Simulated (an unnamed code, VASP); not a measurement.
**TaN: VASP beside the unnamed code**

```
Ta N
1.0
     2.95018    0.00000    0.00000
    -1.47509    2.55493    0.00000
     0.00000    0.00000    2.89777
Ta N
1 1
Direct
  0.33333 0.66667 0.50000
  0.00000 0.00000 0.00000
```

Alike in both runs: task relaxation of cell and atoms; functional PBE; k mesh 18 × 18 × 14; occupations fermi-dirac, width 0.15 eV; no spin polarisation.

```csv
,VASP,unnamed code
version,VASP 6.6.1,unnamed code
potentials or method,"VASP PAW PBE potentials, release 64 (Ta_pv, N)","scalar-relativistic, plane waves, PAW"
plane-wave cutoff (eV),600,420
valence electrons in the cell,16,18
```

The unnamed code gave:

| Quantity | Value |
| --- | --- |
| gap on the k mesh at the Fermi level, each at its own relaxed structure (eV) | none |
| relaxed volume (Å³/atom) | 10.92 |
| relaxed length of the cell vector where the two differ most in proportion (Å) | 2.897 |

Question: Which values does VASP return?

Answer: gap on the k mesh at the Fermi level, each at its own relaxed structure (eV): none; relaxed volume (Å³/atom): 10.94; relaxed length of the cell vector where the two differ most in proportion (Å): 2.899.

A gap of «none» marks a metal or a gap that the smearing closes. VASP's potentials hold 16 valence electrons a cell and the unnamed code's 18, so a difference there can come from the potentials and not from the codes.

Neither program's run includes spin-orbit coupling.

Time and hardware:

|  | VASP | unnamed code |
| --- | --- | --- |
| wall time | not given | 30 s |
| run on | 1 core | 1 thread |
| processor | AMD EPYC 7R43 (Zen 3) | Intel Xeon Platinum 8488C (Sapphire Rapids) |
| launch command | `mpirun -np 1 vasp_std > vasp.out` | `dft run input.yaml --threads 1 --pin off --max-ram 3072MiB --backend cpu --events-out ev --progress --plain --runs-dir out` |

Each time is that of a single run on a shared host, so it is rough. The unnamed code's time covers its whole relaxation, of 4 steps. The unnamed code was a development build.
